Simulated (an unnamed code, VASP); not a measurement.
**Two plane-wave programs on Na2V2Te3**

```xyz
7
Lattice="4.6444 0.0000 0.0000 -2.3222 4.0222 0.0000 0.0000 0.0000 9.6008" Properties=species:S:1:pos:R:3 pbc="T T T"
Na    2.3222    1.3407    6.6930
Na    2.3222    1.3407    2.9078
V     0.0000    0.0000    4.8004
V     0.0000    2.6815    0.0000
Te    0.0000    0.0000    1.6404
Te    0.0000    0.0000    7.9604
Te    0.0000    2.6815    4.8004
```

Alike in both runs: functional PBE; k mesh 4 × 4 × 2; occupations gaussian, width 0.2 eV; collinear spin.

The unnamed code relaxed the structure, and its values are those at the end. VASP's run is a single point on that final structure, the one shown.

```csv
,VASP,unnamed code
version,VASP 6.6.1,unnamed code
potentials or method,"VASP PAW PBE potentials, release 64 (Na_pv, V_sv, Te)","scalar-relativistic, plane waves, PAW"
plane-wave cutoff (eV),520,420
valence electrons in the cell,58,92
```

The unnamed code gave:

| Property | Result |
| --- | --- |
| gap on the k mesh at the Fermi level (eV) | none |
| pressure (GPa) | 0.1 |
| rms of the force components (eV/Å) | 0.011 |
| net moment per atom (μB) | 0.86 |
| size of the moment on the site where the two differ most (μB) | 2.91 |

Problem. Estimate VASP's values.

Solution. gap on the k mesh at the Fermi level (eV): none; pressure (GPa): 0.1; rms of the force components (eV/Å): 0.011; net moment per atom (μB): 0.86; size of the moment on the site where the two differ most (μB): 2.76.

Site moments also hang on the region over which each program counts them. A gap of «none» marks a metal or a gap that the smearing closes. VASP's potentials hold 58 valence electrons a cell and the unnamed code's 92, so a difference there can come from the potentials and not from the codes.

The k mesh is coarse, so the values compare programs but aren't converged. Spin-orbit coupling is off throughout.

Time and hardware:

|  | unnamed code | VASP |
| --- | --- | --- |
| wall time | 161 s | not given |
| run on | 1 thread | 1 core |
| processor | Arm Neoverse V1 | AMD EPYC 7R43 (Zen 3) |
| launch command | `dft run input.yaml --threads 1 --pin off --max-ram 2560MiB --backend cpu --events-out ev --progress --plain --runs-dir out` | `mpirun -np 1 vasp_std > vasp.out` |

Each time is that of a single run on a host shared with other jobs, which can slow it. The unnamed code's time covers its whole relaxation, of 7 steps. The unnamed code was a development build. These times show the scale of the cost.
